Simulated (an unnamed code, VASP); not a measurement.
**ZrSi2 in VASP and in the unnamed code**

```xyz
6
Lattice="1.8443 -7.4329 0.0000 1.8443 7.4329 0.0000 0.0000 0.0000 3.6664" Properties=species:S:1:pos:R:3 pbc="T T T"
Zr    1.8443   -5.8586    2.7498
Zr    1.8443    5.8586    0.9166
Si    1.8443   -0.7664    2.7498
Si    1.8443    0.7664    0.9166
Si    1.8443    3.7120    2.7498
Si    1.8443   -3.7120    0.9166
```

Alike in both runs: functional r2SCAN; k mesh 10 × 10 × 10; occupations gaussian, width 0.1 eV; no spin polarisation.

The unnamed code relaxed the structure, and its values are those at the end. VASP's run is a single point on that final structure, the one shown.

```csv
,VASP,unnamed code
version,VASP 6.6.1,unnamed code
potentials or method,"VASP PAW PBE potentials, release 64 (Zr_sv, Si)","scalar-relativistic, plane waves, PAW"
plane-wave cutoff (eV),550,500
valence electrons in the cell,40,40
```

VASP gave:

| Quantity | Value |
| --- | --- |
| gap on the k mesh at the Fermi level (eV) | none |
| pressure (GPa) | 0.0 |
| rms of the force components (eV/Å) | 0.004 |

**Question.** What did the unnamed code give for the same quantities?

**Answer.** gap on the k mesh at the Fermi level (eV): none; pressure (GPa): 0.0; rms of the force components (eV/Å): 0.003.

VASP's potentials were made for PBE, not for r2SCAN. A gap of «none» marks a metal or a gap that the smearing closes.

How long it took:

- unnamed code: 6.9 min of wall time on 1 thread of an Arm Neoverse V1, started by `dft run input.yaml --threads 1 --pin off --max-ram 3072MiB --backend cpu --events-out ev --progress --plain --runs-dir out`.

Each time is that of a single run on a shared host, so it is rough. The unnamed code's time covers its whole relaxation, of 6 steps. The unnamed code was a development build. These times show the scale of the cost.
